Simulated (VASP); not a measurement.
Set up this calculation in VASP 6.6.1, as the native input.

- Task: single point
- Functional: PBEsol
- Potentials or basis: VASP PAW PBE potentials, release 64 (Mg, Se)
- Cutoff: 600 eV
- k mesh: 8 × 8 × 6
- Occupations: gaussian, width 0.02 eV
- Spin: no spin polarisation
- Dipole correction: no
- Further INCAR settings: ALGO = Normal; EDIFF = 1e-06; NBANDS = 16

The structure of MgSe (a.eB) lies in POSCAR:

```
MgSe
1.0
    3.9607140142      0.0000000000      0.0000000000
    0.0000000000      3.9607140142      0.0000000000
    0.0000000000      0.0000000000      5.3713235775
Mg Se
2 2
Direct
    0.0000000000      0.0000000000      0.0000000000
    0.5000000000      0.5000000000      0.5000000000
    0.5000000000      0.5000000000      0.0000000000
    0.0000000000      0.0000000000      0.5000000000
```

The input as run:

INCAR

```
PREC = Accurate
ENCUT = 600
EDIFF = 1E-6
ISMEAR = 0
SIGMA = 0.02
LREAL = False
LASPH = True
NELM = 120
ALGO = Normal
ISIF = 2
LWAVE = False
LCHARG = False
GGA = PS
NBANDS = 16
GGA_COMPAT = False
```

KPOINTS

```
regular mesh
0
Gamma
  8 8 6
```

Potentials or basis: VASP PAW PBE potentials, release 64 (Mg, Se).

The run is started by

```sh
$ cat potpaw_PBE.64/Mg/POTCAR potpaw_PBE.64/Se/POTCAR > POTCAR
$ mpirun -np 1 vasp_std > vasp.out
```

It gave:

* Pressure: -2.3 GPa
* Band gap on the k mesh: 1.53 eV

Caveat: the PAW data sets were made with another functional, which shifts forces and pressure a little.

It took 61 s on 1 thread of AMD EPYC 9R45 (Zen 5), with other jobs on the host, peak memory 0.24 GiB.
